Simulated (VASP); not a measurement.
CaF2: single point with PBE

The system is CaF2.

```
CELL_PARAMETERS angstrom
0.00000 2.69409 2.69409
2.69409 0.00000 2.69409
2.69409 2.69409 0.00000
ATOMIC_POSITIONS crystal
Ca 0.00000 0.00000 0.00000
F 0.25000 0.25000 0.25000
F 0.75000 0.75000 0.75000
```

```json
{
  "Program": "VASP 6.6.1",
  "Task": "single point",
  "Functional": "PBE",
  "Potentials or basis": "VASP PAW PBE potentials, release 64 (Ca_sv, F)",
  "Cutoff": "600 eV",
  "k mesh": "6 × 6 × 6",
  "Occupations": "gaussian, width 0.01 eV",
  "Spin": "no spin polarisation"
}
```

* Pressure: 6.4 GPa
* Band gap on the k mesh: 7.53 eV (least direct gap 7.79 eV)

Levels at points of the mesh, in eV from the valence-band top:
```csv
k point,band 10,band 11,band 12,band 13,band 14,band 15
"(0.00, 0.00, 0.00)",-0.26,-0.26,-0.26,7.53,9.33,9.33
"(0.50, 0.00, 0.00)",-1.29,-0.86,-0.86,9.56,9.56,10.01
"(0.50, 0.50, 0.00)",-0.39,-0.39,0.00,8.23,9.76,10.31
```

Wall time 21 s on 1 thread of Intel Xeon 8259CL, on a shared host, peak memory 0.17 GiB.

Caveat: the cell stands under pressure. A hybrid or GW would open this gap; PBE tends to underestimate it.
